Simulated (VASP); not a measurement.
A run of VASP 6.6.1:

INCAR

```
SYSTEM = WC
PREC = Accurate
ENCUT = 600
EDIFF = 1E-6
ISMEAR = 1
SIGMA = 0.15
LREAL = .False.
LASPH = .True.
NELM = 120
ALGO = Normal
ISIF = 2
LWAVE = .False.
LCHARG = .True.
GGA = PS
LELF = .True.
LVHAR = .True.
NBANDS = 16
GGA_COMPAT = .False.
```

The input KPOINTS:

```
regular mesh
0
Gamma
  12 12 12
  0 0 0
```

The input POSCAR:

```
WC
1.0
    0.0000000000      2.1926800000      2.1926800000
    2.1926800000      0.0000000000      2.1926800000
    2.1926800000      2.1926800000      0.0000000000
W C
1 1
Direct
    0.0000000000      0.0000000000      0.0000000000
    0.5000000000      0.5000000000      0.5000000000
```

Potentials or basis: VASP PAW PBE potentials, release 64 (W_sv, C).

The run is started by

```bash
$ cat potpaw_PBE.64/W_sv/POTCAR potpaw_PBE.64/C/POTCAR > POTCAR
$ mpirun -np 1 vasp_std > vasp.out
```

Hardware: 1 thread of AMD EPYC (Zen 3), on a shared host.

Problem. Estimate the wall time of this run.

Solution. It took 44 s on 1 thread of AMD EPYC (Zen 3), with other jobs on the host, peak memory 0.15 GiB. Counts: scf iterations 12, k points 72.
